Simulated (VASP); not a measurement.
Set up this calculation in VASP 6.6.1, as the native input.

```yaml
Task: single point
Functional: LDA
Potentials_or_basis: VASP PAW LDA potentials, release 64 (Pt, Ag)
Cutoff: 520 eV
k_mesh: 18 × 18 × 1
Occupations: gaussian, width 0.1 eV
Spin: no spin polarisation
Dipole_correction: yes
Further_INCAR_settings: ALGO = Normal; EDIFF = 1e-06; NBANDS = 44
```

The structure of AgPt6 lies in POSCAR:

```
AgPt6
1.0
    2.7746870094      0.0000000000      0.0000000000
    1.3873435047      2.4029494377      0.0000000000
    0.0000000000      0.0000000000     30.5931347378
Pt Ag
6 1
Direct
    0.0000000000      0.0000000000      0.2812211033
    0.3333333333      0.3333333333      0.3545543101
    0.6666666667      0.6666666667      0.4268790802
    0.0000000000      0.0000000000      0.4991556775
    0.3333333333      0.3333333333      0.5719054928
    0.6666666667      0.6666666667      0.6456181882
    0.0000000000      0.0000000000      0.7206661480
```

One way to write it, as run:

INCAR

```
PREC = Accurate ; ENCUT = 520
EDIFF = 1E-6 ; ISMEAR = 0
SIGMA = 0.1 ; LREAL = F
LASPH = T ; NELM = 100
ALGO = Normal ; ISIF = 2
LWAVE = F ; LCHARG = F
LDIPOL = T ; IDIPOL = 3
DIPOL = 0.5 0.5 0.500 ; NBANDS = 44
```

KPOINTS

```
regular mesh
0
Gamma
  18 18 1
```

Potentials or basis: VASP PAW LDA potentials, release 64 (Pt, Ag).

Command:

```sh
$ cat potpaw_LDA.64/Pt/POTCAR potpaw_LDA.64/Ag/POTCAR > POTCAR
$ mpirun -np 1 vasp_std > vasp.out
```

It gave:

| Property | Result |
| --- | --- |
| Largest force | 0.023 eV/Å |

Run time: 14 min on 1 thread of Intel(R) Xeon(R) Platinum 8488C (Sapphire Rapids), with other jobs on the host, peak memory 0.46 GiB.
